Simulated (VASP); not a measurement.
Runs of VASP 6.6.1 on CeO. The structure is cubic, space group Fm-3m (No. 225). The conventional cell has a = 4.852 Å, b = 4.852 Å, c = 4.852 Å, α = 90.00°, β = 90.00°, γ = 90.00°. Ce (site symmetry m-3m) has 6 O at 2.43 Å within 3.2 Å. Within 3.2 Å of O (site symmetry m-3m) lie 6 Ce at 2.43 Å. 

```csv
spin,fixed moment (μB),gap on the mesh (eV),pressure (GPa),moment (μB)
off,-,none,5.1,-
"collinear, ferromagnetic start",1.1,-,9.2,1.10
collinear,-,none,5.1,0.00
"collinear, ferromagnetic start",-,none,5.2,(a)
```

Alike in all rows: task single point; level LDA+U; potentials or basis VASP PAW LDA potentials, release 64 (Ce, O); Ce f U = 2.0 eV; cell as given; k mesh 7 × 7 × 7; cutoff (eV) 600; smearing gaussian 0.05 eV.

Fill in the values left out.

(a) 0.13.

Caveats: the cell stands under pressure; spin-orbit coupling is left out, which moves the levels of the heavy elements; the magnetic or orbital state may not be the lowest (at least some runs); U without spin polarisation on a metal has little footing (at least some runs); the total moment is fixed, so each spin has its own Fermi level and the state may be an excited one (at least some runs).

A k mesh can miss the band edges, and the runs leave out spin-orbit coupling on Ce.

A gap of «none» marks levels without a gap at the run's occupations.

Cost: 4 timed runs behind this (LDA+U single point; inputs of 2 atoms) took 18 to 48 s of wall time each, on one MPI rank of Intel Xeon (Emerald Rapids) or Intel Xeon 8481C. Launch command: `mpirun -np 1 vasp_std > vasp.out`. The hosts were shared with other jobs.
